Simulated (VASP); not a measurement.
A run of VASP 6.6.1:

Contents of INCAR:

```
SYSTEM = CaH
PREC = Accurate
ENCUT = 520
EDIFF = 1E-7
ISMEAR = 0
SIGMA = 0.1
LREAL = .False.
LASPH = .True.
NELM = 100
ALGO = Normal
ISIF = 2
LWAVE = .False.
LCHARG = .False.
GGA = PE
NBANDS = 19
```

File KPOINTS:

```
regular mesh
0
Gamma
  12 12 8
  0 0 0
```

POSCAR

```
CaH
1.0
    3.7166325761      0.0000000000      0.0000000000
   -1.8583162880      3.2186982275      0.0000000000
    0.0000000000      0.0000000000      5.7954037926
Ca H
2 2
Direct
    0.3333333333      0.6666666667      0.2500000000
    0.6666666667      0.3333333333      0.7500000000
    0.0000000000      0.0000000000      0.0000000000
    0.0000000000      0.0000000000      0.5000000000
```

Potentials or basis: VASP PAW PBE potentials, release 64 (Ca_sv, H).

Command:

```bash
$ cat potpaw_PBE.64/Ca_sv/POTCAR potpaw_PBE.64/H/POTCAR > POTCAR
$ mpirun -np 1 vasp_std > vasp.out
```

Hardware: 1 thread of AMD EPYC 7R13, with other jobs on the host.

Q: How long does it take, and how much memory?

A: Run time: 5.5 min on 1 thread of AMD EPYC 7R13 (shared host), peak memory 0.23 GiB. Counts: scf iterations 16, k points 95.
